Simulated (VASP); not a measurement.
FeO, 2 atoms in the cell. Symmetry: R-3m, No. 166, trigonal system. Conventional cell: a = 3.038 Å, b = 3.038 Å, c = 7.559 Å, α = 90.00°, β = 90.00°, γ = 120.00°. Fe (site symmetry -3m) has 6 O at 2.16 Å within 2.9 Å. Within 2.9 Å of O (site symmetry -3m) lie 6 Fe at 2.16 Å. 

| Quantity | Value |
| --- | --- |
| Program | VASP 6.6.1 |
| Task | single point |
| Functional | PBE |
| Potentials or basis | VASP PAW PBE potentials, release 64 (Fe_sv, O) |
| Cutoff | 700 eV |
| k mesh | 11 × 11 × 11 |
| Occupations | gaussian, width 0.05 eV |
| Spin | collinear spin, ferromagnetic start |
| Starting moments | [3.0, 0.0] μB |
| Dipole correction | no |
| Further INCAR settings | ALGO = Normal; EDIFF = 1e-06; NBANDS = 22 |

Potentials or basis: VASP PAW PBE potentials, release 64 (Fe_sv, O).

The run is started by

```sh
$ cat potpaw_PBE.64/Fe_sv/POTCAR potpaw_PBE.64/O/POTCAR > POTCAR
$ mpirun -np 1 vasp_std > vasp.out
```

Hardware: 1 thread of AMD EPYC 7R43 64-Core Processor (Zen 3) (shared host).

Question: How long does it take, and how much memory?

Answer: It took 3.1 min on 1 thread of AMD EPYC 7R43 64-Core Processor (Zen 3), on a shared host, peak memory 0.24 GiB. Counts: scf iterations 14, k points 146.
